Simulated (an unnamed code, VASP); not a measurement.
# One calculation of SnSe, two programs

```xyz
2
Lattice="0.0000 2.4657 2.4657 2.4657 0.0000 2.4657 2.4657 2.4657 0.0000" Properties=species:S:1:pos:R:3 pbc="T T T"
Sn    0.0000    0.0000    0.0000
Se    2.4657    2.4657    2.4657
```

Change from the starting cell: volume scaled by 0.55, crystal datasets.

Alike in both runs: task single point; functional r2SCAN; k mesh 12 × 12 × 12; occupations fermi-dirac, width 0.1 eV; no spin polarisation.

```csv
,VASP,unnamed code
version,VASP 6.6.1,unnamed code
potentials or method,"VASP PAW PBE potentials, release 64 (Sn_d, Se), cutoff 520 eV","all-electron PAW with datasets made for the crystal, scalar-relativistic"
```

```csv
,VASP,unnamed code,unnamed code less VASP
pressure (GPa),112.7,111.9,-0.72
```

VASP's potentials were made for PBE, not for r2SCAN. Both programs put the cell under a high pressure, so it lies far from rest at this level. The unnamed code ran all-electron here, and VASP with PAW potentials.

Noted on VASP's run: the cell as given lies far from equilibrium.

Run times:

|  | VASP | unnamed code |
| --- | --- | --- |
| wall time | not given | 21 s |
| run on | 1 core | 1 thread |
| processor | Intel Xeon 6975P-C (Granite Rapids) | Intel Xeon 6975P-C (Granite Rapids) |
| launch command | `mpirun -np 1 vasp_std > vasp.out` | `dft run input.yaml --threads 1 --pin off --max-ram 2048MiB --backend cpu --events-out ev --progress --plain --runs-dir out` |

Each run was timed once on a host shared with other jobs, which can slow it. A time includes anything else that the run computed. The unnamed code was a development build.
